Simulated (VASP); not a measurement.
Wanted: the native input for a VASP 6.6.1 run.

* Task: single point
* Functional: HSE06
* Potentials or basis: VASP PAW PBE potentials, release 64 (Na_pv, H)
* Cutoff: 400 eV
* k mesh: 6 × 6 × 6
* Occupations: gaussian, width 0.01 eV
* Spin: no spin polarisation
* Dipole correction: no
* Grid for exact exchange (PRECFOCK): Normal
* Further INCAR settings: ALGO = Normal; EDIFF = 1e-06; NBANDS = 11
* Share of exact exchange: 0.25
* Screening parameter: 0.2079 1/Å

The system is NaH.

```xyz
2
Lattice="0.0000 2.3975 2.3975 2.3496 0.0000 2.3975 2.3496 2.3975 0.0000" Properties=species:S:1:pos:R:3 pbc="T T T"
Na    0.0000    0.0000    0.0000
H     2.3496    2.3975    2.3975
```

This cell differs from its parent crystal: uniaxial x strain -2.0%.

One way to write it, as run:

POSCAR

```
NaH
1.0
    0.0000000000      2.3975122828      2.3975122828
    2.3495620371      0.0000000000      2.3975122828
    2.3495620371      2.3975122828      0.0000000000
Na H
1 1
Direct
    0.0000000000      0.0000000000      0.0000000000
    0.5000000000      0.5000000000      0.5000000000
```

INCAR.step1

```
SYSTEM = NaH
PREC = Accurate ; ENCUT = 400
EDIFF = 1E-5 ; ISMEAR = 0
SIGMA = 0.01 ; LREAL = .FALSE.
LASPH = .TRUE. ; NELM = 120
ALGO = Normal ; ISIF = 2
LWAVE = .TRUE. ; LCHARG = .FALSE.
GGA = PE ; NBANDS = 11
GGA_COMPAT = .FALSE.
```

INCAR.step2

```
SYSTEM = NaH
PREC = Accurate ; ENCUT = 400
EDIFF = 1E-6 ; ISMEAR = 0
SIGMA = 0.01 ; LREAL = .FALSE.
LASPH = .TRUE. ; NELM = 120
ALGO = Normal ; ISIF = 2
LWAVE = .FALSE. ; LCHARG = .FALSE.
GGA = PE ; LHFCALC = .TRUE.
HFSCREEN = 0.2079 ; PRECFOCK = Normal
ISTART = 1 ; NBANDS = 11
GGA_COMPAT = .FALSE.
```

KPOINTS

```
regular mesh
0
G
  6 6 6
  0 0 0
```

Potentials or basis: VASP PAW PBE potentials, release 64 (Na_pv, H).

Command:

```bash
$ cat potpaw_PBE.64/Na_pv/POTCAR potpaw_PBE.64/H/POTCAR > POTCAR
$ cp INCAR.step1 INCAR
$ mpirun -np 1 vasp_std > vasp.out
$ cp INCAR.step2 INCAR
$ mpirun -np 1 vasp_std > vasp.out
```

Results of the run:

```
Pressure               : 0.2 GPa
Band gap on the k mesh : 4.89 eV (least direct gap 5.86 eV)
```

Caveat: the cell differs from its parent crystal (uniaxial x strain -2.0%); the structure was generated, so it needn't be the stable form of NaH; the PAW data sets were made with another functional, which shifts forces and pressure a little.

Run time: 10 min on 1 thread of Intel(R) Xeon(R) Platinum 8259CL CPU @ 2.50GHz (Skylake/Cascade Lake), on a shared host, peak memory 0.24 GiB.
